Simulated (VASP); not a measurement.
Here is a VASP 6.6.1 calculation.

File INCAR:

```
SYSTEM = Al16O22F
  PREC = Accurate
  ENCUT = 520
  EDIFF = 1E-6
  ISMEAR = -1
  SIGMA = 0.02
  LREAL = Auto
  LASPH = .TRUE.
  NELM = 100
  ALGO = Normal
  ISIF = 2
  LWAVE = .FALSE.
  LCHARG = .FALSE.
  GGA = PE
  NBANDS = 118
  NELECT = 188.0
```

File KPOINTS:

```
Automatic mesh
0
G
  2 2 2
  0 0 0
```

Contents of POSCAR:

```
Al16O22F
1.0
   -4.7540000000     -2.7447230000      4.3300000000
    4.7540000000     -2.7447230000      4.3300000000
    0.0000000000      5.4894460000      4.3300000000
Al O F
16 22 1
Direct
    0.3539428216      0.3520124471      0.3464904588
    0.1598329486      0.1329743033      0.1444915933
    0.6435327066      0.6437952224      0.6286420479
    0.8254738823      0.8493491452      0.8567686584
    0.8556490504      0.8523223782      0.3483523589
    0.6451344774      0.6501519363      0.1538627780
    0.1524749945      0.1580742793      0.6438661997
    0.3545458625      0.3507907089      0.8537507265
    0.8522121955      0.3542107230      0.8529849337
    0.6509515460      0.1516917648      0.6449227401
    0.1586736166      0.6593557790      0.1490421979
    0.3799998710      0.8348254916      0.4369965774
    0.3526823039      0.8357502467      0.8307753015
    0.1413198639      0.6451511639      0.6442772401
    0.6479549483      0.1457159916      0.1498043488
    0.8629227036      0.3503591782      0.3429726217
    0.5989078483      0.4001032626      0.7483288429
    0.7679453091      0.5917261252      0.3940405750
    0.4067948211      0.5955733234      0.2562249270
    0.2555162519      0.4057976991      0.5935964416
    0.6001265166      0.2506624864      0.4004805120
    0.2559928826      0.0908347000      0.4042664128
    0.9072788955      0.2579473852      0.5937328417
    0.9088486189      0.0971588839      0.2459229822
    0.7631471670      0.9128547817      0.5944869658
    0.0963101935      0.7476450694      0.3949754531
    0.1057077224      0.4009115507      0.2475682557
    0.2545173388      0.5868362281      0.9088050936
    0.9013346192      0.7504936432      0.0915121533
    0.8997312104      0.6013405920      0.7487612230
    0.7501601411      0.4035627495      0.0952505505
    0.0996892665      0.2582180844      0.9023968061
    0.5994757663      0.9032616308      0.2543187230
    0.7377504673      0.1000413802      0.9044580370
    0.4066123456      0.2453144912      0.0958378283
    0.4030188539      0.0944485973      0.7415614171
    0.2450039375      0.9009898441      0.0679838166
    0.5920390555      0.7469073769      0.9057473320
    0.0410879933      0.9586959024      0.7822555962
```

Potentials or basis: VASP PAW PBE potentials, release 64 (Al, O, F).

The run is started by

```console
$ cat potpaw_PBE.64/Al/POTCAR potpaw_PBE.64/O/POTCAR potpaw_PBE.64/F/POTCAR > POTCAR
$ mpirun -np 1 vasp_std > vasp.out
```

Problem. Predict the largest force.

Solution. 0.026 eV/Å.

Forces on the atoms (eV/Å):
```
Al  -0.006  0.010  0.005
Al  -0.005 -0.001 -0.012
Al   0.001  0.013  0.011
Al  -0.006  0.013 -0.010
Al   0.003  0.000  0.008
Al   0.001 -0.001 -0.013
Al  -0.009 -0.017 -0.001
Al  -0.008  0.002  0.008
Al   0.005 -0.003  0.008
Al   0.006  0.002 -0.007
Al   0.003 -0.007 -0.012
Al   0.003 -0.001 -0.003
Al  -0.008 -0.014  0.002
Al   0.001  0.008  0.015
Al   0.001  0.001 -0.008
Al   0.001  0.003  0.006
O   -0.002 -0.001 -0.005
O    0.002 -0.001 -0.002
O    0.002  0.005  0.008
O    0.005 -0.003  0.009
O   -0.001 -0.001  0.006
O   -0.006  0.001 -0.003
O    0.001  0.000 -0.001
O   -0.008 -0.001 -0.005
O   -0.002 -0.003 -0.007
O    0.003  0.012  0.011
O    0.005  0.001  0.003
O    0.006 -0.004  0.003
O   -0.008 -0.005  0.007
O    0.008 -0.002  0.000
O    0.003 -0.007 -0.001
O    0.001  0.005 -0.007
O    0.002  0.008  0.001
O    0.000 -0.006  0.003
O   -0.003 -0.005 -0.010
O   -0.005  0.004 -0.006
O    0.010  0.000 -0.002
O    0.011  0.010 -0.016
F   -0.010 -0.012  0.020
```

Caveat: the k points lie up to 0.45 Å⁻¹ apart; the cell carries a net charge on a neutralising background, which shifts energy and pressure.

Cost: the PBE single point behind this (39 atoms in its input) took 10 min of wall time on one MPI rank of Intel Xeon (Emerald Rapids). The host was shared with other jobs.
